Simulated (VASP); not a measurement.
A run of VASP 6.6.1 is set up as follows.

The input POSCAR:

```
Ca3NF
1.0
    4.6377620000      0.0000000000      0.0000000000
    0.0000000000      4.6377620000      0.0000000000
    0.0000000000      0.0000000000      4.6377620000
Ca N F
3 1 1
Direct
    0.0000000000      0.5000000000      0.5000000000
    0.5000000000      0.0000000000      0.5000000000
    0.5000000000      0.5000000000      0.0000000000
    0.5000000000      0.5000000000      0.5000000000
    0.0000000000      0.0000000000      0.0000000000
```

INCAR.step1

```
SYSTEM = Ca3NF
PREC     = Accurate       ! precision mode
ENCUT    = 660            ! plane-wave cutoff, eV
ISMEAR   = -1             ! smearing method
SIGMA    = 0.1            ! smearing width, eV
LREAL    = .FALSE.        ! projectors in reciprocal space
LASPH    = .TRUE.         ! aspherical terms in the spheres
NELM     = 120            ! most SCF steps
NBANDS   = 29             ! bands
GGA      = PE             ! functional
ALGO     = Normal         ! electronic algorithm
EDIFF    = 1E-5           ! SCF threshold, eV
LWAVE    = .TRUE.         ! write WAVECAR
LCHARG   = .FALSE.        ! write CHGCAR
GGA_COMPAT= .FALSE.
```

File INCAR.step2:

```
SYSTEM = Ca3NF
PREC     = Accurate       ! precision mode
ENCUT    = 660            ! plane-wave cutoff, eV
EDIFF    = 1E-6           ! SCF threshold, eV
ISMEAR   = -1             ! smearing method
SIGMA    = 0.1            ! smearing width, eV
LREAL    = .FALSE.        ! projectors in reciprocal space
LASPH    = .TRUE.         ! aspherical terms in the spheres
NELM     = 120            ! most SCF steps
ALGO     = Normal         ! electronic algorithm
ISIF     = 2              ! what is computed and relaxed
LWAVE    = .FALSE.        ! write WAVECAR
LCHARG   = .FALSE.        ! write CHGCAR
METAGGA  = R2SCAN         ! meta-GGA
LMIXTAU  = .TRUE.       
NBANDS   = 29             ! bands
ISTART   = 1            
GGA_COMPAT= .FALSE.
```

The input KPOINTS:

```
Automatic mesh
0
G
  7 7 7
  0 0 0
```

Potentials or basis: VASP PAW PBE potentials, release 64 (Ca_sv, N, F).

Run with:

```bash
$ cat potpaw_PBE.64/Ca_sv/POTCAR potpaw_PBE.64/N/POTCAR potpaw_PBE.64/F/POTCAR > POTCAR
$ cp INCAR.step1 INCAR
$ mpirun -np 1 vasp_std > vasp.out
$ cp INCAR.step2 INCAR
$ mpirun -np 1 vasp_std > vasp.out
```

Task: Estimate the band gap on the k mesh.

Result: Zero (bands 21 and 22 overlap by 0.54 eV).

Task: Predict the pressure.

Result: 7.6 GPa.

Caveat: the cell stands under pressure; the PAW data sets were made with another functional, which shifts forces and pressure a little.

Cost: the r2SCAN single point behind this (5 atoms in its input) took 7.4 min of wall time on one MPI rank of Intel Xeon 8481C. The host was shared with other jobs.
